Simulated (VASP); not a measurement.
# CoSn: relaxation of cell and atoms with PBE

CoSn:

```
Co Sn
1.0
     5.30201    0.00000    0.00000
    -2.65101    4.59168    0.00000
     0.00000    0.00000    4.22352
Co Sn
3 3
Direct
  0.00000 0.50000 0.00000
  0.50000 0.50000 0.00000
  0.50000 0.00000 0.00000
  0.66667 0.33333 0.50000
  0.33333 0.66667 0.50000
  0.00000 0.00000 0.00000
```

* Program: VASP 6.6.1
* Task: relaxation of cell and atoms
* Functional: PBE
* Potentials or basis: VASP PAW PBE potentials, release 64 (Co, Sn_d)
* Cutoff: 600 eV
* k mesh: 12 × 12 × 10
* Occupations: gaussian, width 0.1 eV
* Spin: no spin polarisation
* Dipole correction: no
* Further INCAR settings: ALGO = Fast; EDIFF = 1e-07; IBRION = 2; EDIFFG = -0.01; NSW = 100; ISIF = 3

```yaml
Relaxed_volume: 17.12 Å³/atom
Relaxed_cell: a = 5.295 Å, b = 5.295 Å, c = 4.230 Å, α = 90.00°, β = 90.00°, γ = 120.00°
Space_group_after_relaxing_to_0.1_Å: P6/mmm (No. 191)
Energy_gained_by_relaxing: 0.1 meV/atom
Ionic_steps: 5
Pressure_after_relaxing: 0.0 GPa
Band_gap_on_the_k_mesh: zero (an odd number of electrons rules out a gap without spin polarisation)
```

Step by step:
| step | energy change (eV) | largest force (eV/Å) | pressure (GPa) | volume (Å³) |
| --- | --- | --- | --- | --- |
| 1 | 0.0000 | 0.0000 | -0.11 | 102.82 |
| 2 | -0.0004 | 0.0000 | 0.11 | 102.64 |
| 3 | -0.0004 | 0.0000 | 0.09 | 102.66 |
| 4 | -0.0004 | 0.0000 | -0.07 | 102.77 |
| 5 | -0.0004 | 0.0000 | 0.00 | 102.72 |

Final structure:
```
Co Sn
1.0
     5.29507    0.00000    0.00000
    -2.64754    4.58567    0.00000
     0.00000    0.00000    4.23030
Co Sn
3 3
Direct
  0.00000 0.50000 0.00000
  0.50000 0.50000 0.00000
  0.50000 0.00000 0.00000
  0.66667 0.33333 0.50000
  0.33333 0.66667 0.50000
  0.00000 0.00000 0.00000
```

Levels at points of the mesh, in eV from the Fermi level:
| k point | band 30 | band 31 | band 32 | band 33 | band 34 | band 35 | band 36 | band 37 | band 38 | band 39 |
| --- | --- | --- | --- | --- | --- | --- | --- | --- | --- | --- |
| (0.00, 0.00, 0.00) | -0.44 | -0.43 | -0.43 | -0.40 | -0.40 | 0.50 | 0.58 | 1.35 | 1.35 | 2.91 |
| (0.50, 0.00, 0.00) | -0.92 | -0.63 | -0.41 | -0.41 | 0.71 | 1.00 | 1.63 | 1.77 | 2.44 | 3.28 |
| (0.00, 0.00, 0.50) | -0.92 | -0.92 | -0.50 | -0.48 | -0.48 | -0.39 | -0.39 | -0.13 | 0.50 | 1.20 |
| (0.50, 0.00, 0.50) | -1.18 | -0.93 | -0.68 | -0.49 | -0.43 | -0.39 | -0.14 | 0.43 | 1.24 | 3.90 |

Wall time 54 min on 1 thread of Oxide Virtual Turin-like Processor, on a shared host, peak memory 0.56 GiB.

Caveat: spin-orbit coupling is left out, which moves the levels of the heavy elements; the run has no spin polarisation. Spin polarisation is off, so any magnetic state and its effect on volume and gap are missing.
